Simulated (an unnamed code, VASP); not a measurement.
**MgSe in VASP and in the unnamed code**

File INCAR:

```
SYSTEM = MgSe
ALGO = Normal ; EDIFF = 1E-8
ENCUT = 520 ; GGA = PS
GGA_COMPAT = .False. ; ISIF = 2
ISMEAR = -1 ; LASPH = .True.
LCHARG = .False. ; LEFG = .True.
LREAL = .False. ; LWAVE = .False.
NBANDS = 16 ; NELM = 120
PREC = Accurate ; SIGMA = 0.01
```

KPOINTS

```
k-points
0
Gamma
  7 7 4
  0 0 0
```

POSCAR

```
MgSe
1.0
    4.2073484884      0.0000000000      0.0000000000
   -2.1036742442      3.6436706736      0.0000000000
    0.0000000000      0.0000000000      6.7939192723
Mg Se
2 2
Direct
    0.6666666667      0.3333333333      0.4983122400
    0.3333333333      0.6666666667      0.9983122400
    0.6666666667      0.3333333333      0.8766877600
    0.3333333333      0.6666666667      0.3766877600
```

Input for the unnamed code:

```yaml
crystal:
  lattice:
    - [4.2073484884, 0.0, 0.0]
    - [-2.1036742442, 3.6436706736, 0.0]
    - [0.0, 0.0, 6.7939192723]
  atoms:
    - { symbol: Mg, position: [0.6666666667, 0.3333333333, 0.49831224] }
    - { symbol: Mg, position: [0.3333333333, 0.6666666667, 0.99831224] }
    - { symbol: Se, position: [0.6666666667, 0.3333333333, 0.87668776] }
    - { symbol: Se, position: [0.3333333333, 0.6666666667, 0.37668776] }
kpoints:
  mp_grid: { grid: [7, 7, 4] }
scf:
  occupations: { method: fermi_dirac, width: 0.01 }
hamiltonian:
  xc: pbesol
  pseudopotentials: { kind: all_electron, datasets: crystal }
output:
  forces: true
  stress: true
  eigenvalues: true
  efg: { contact_densities: true }
```

Change from the starting cell: volume scaled by 0.99, crystal datasets.

Alike in both runs: task electric field gradients; functional PBEsol; k mesh 7 × 7 × 4; occupations fermi-dirac, width 0.01 eV; no spin polarisation.

|  | VASP | unnamed code |
| --- | --- | --- |
| version | VASP 6.6.1 | unnamed code |
| potentials or method | VASP PAW PBE potentials, release 64 (Mg, Se), cutoff 520 eV | all-electron PAW with datasets made for the crystal, scalar-relativistic |

|  | VASP | unnamed code | unnamed code less VASP |
| --- | --- | --- | --- |
| gap on the k mesh at the Fermi level (eV) | 2.56 | 2.56 | -0.002 |
| pressure (GPa) | 0.2 | 0.2 | -0.01 |
| traceless stress, the component that is largest in VASP (GPa) | -0.05 | -0.05 | -0.002 |
| rms of the force components (eV/Å) | 0.008 | 0.008 | +0.0001 |
| size of Vzz on the site where it differs most (V/Å²) | 0.6 | 0.7 | +0.11 |

VASP's potentials were made for PBE, not for PBEsol. Atom by atom the forces differ by 0.000 eV/Å (rms over components). The unnamed code ran all-electron here, and VASP with PAW potentials.

Cost of the runs:

- unnamed code: 12 s of wall time on 1 thread of an Arm Neoverse V1, started by `dft run input.yaml --threads 1 --pin off --max-ram 6144MiB --backend cpu --events-out ev --progress --plain --runs-dir out`.

Each time is that of a single run on a shared host, so it is rough. A run may also have computed things that aren't shown. The unnamed code was a development build. These times show the scale of the cost.
